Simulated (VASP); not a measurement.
**MoS2 (v_r1.a): single point with PBEsol+D4**

Slab: MoS2 (v_r1.a), a slab with vacuum.

```xyz
3
Lattice="3.1280 0.0000 0.0000 -1.5640 2.7089 0.0000 0.0000 0.0000 24.4600" Properties=species:S:1:pos:R:3 pbc="T T T"
S     1.5640    0.9030    7.6911
S     1.5640    0.9030   10.8096
Mo    0.0000    1.8059    9.2516
```

```
Program                : VASP 6.6.1
Task                   : single point
Functional             : PBEsol
Dispersion             : D4
Potentials or basis    : VASP PAW PBE potentials, release 64 (S, Mo_sv)
Cutoff                 : 400 eV
k mesh                 : 12 × 12 × 1
Occupations            : gaussian, width 0.04 eV
Spin                   : no spin polarisation
Dipole correction      : yes
Further INCAR settings : ALGO = Normal; EDIFF = 1e-06; NBANDS = 20; NELMDL = -8
```

| Item | Value |
| --- | --- |
| Largest force | 0.041 eV/Å |
| Band gap on the k mesh | 1.85 eV, direct |
| Dispersion energy per atom | -0.171 eV |

Forces in eV/Å, atoms in the order of the input:
```
S    0.000  0.000 -0.002
S    0.000  0.000  0.041
Mo   0.000  0.000 -0.039
```

Levels at points of the mesh, in eV from the valence-band top:
```csv
k point,band 9,band 10,band 11,band 12,band 13,band 14,band 15,band 16,band 17,band 18
"(0.00, 0.00, 0.00)",-2.61,-1.90,-1.44,-1.44,-0.12,2.93,2.93,3.20,3.20,5.51
"(0.50, 0.00, 0.00)",-4.21,-3.21,-1.96,-0.86,-0.67,2.46,2.96,3.98,4.52,6.23
```

Wall time 74 s on 1 thread of Intel(R) Xeon(R) Platinum 8488C (Sapphire Rapids), with other jobs on the host, peak memory 0.25 GiB.

Caveat: the PAW data sets were made with another functional, which shifts forces and pressure a little.
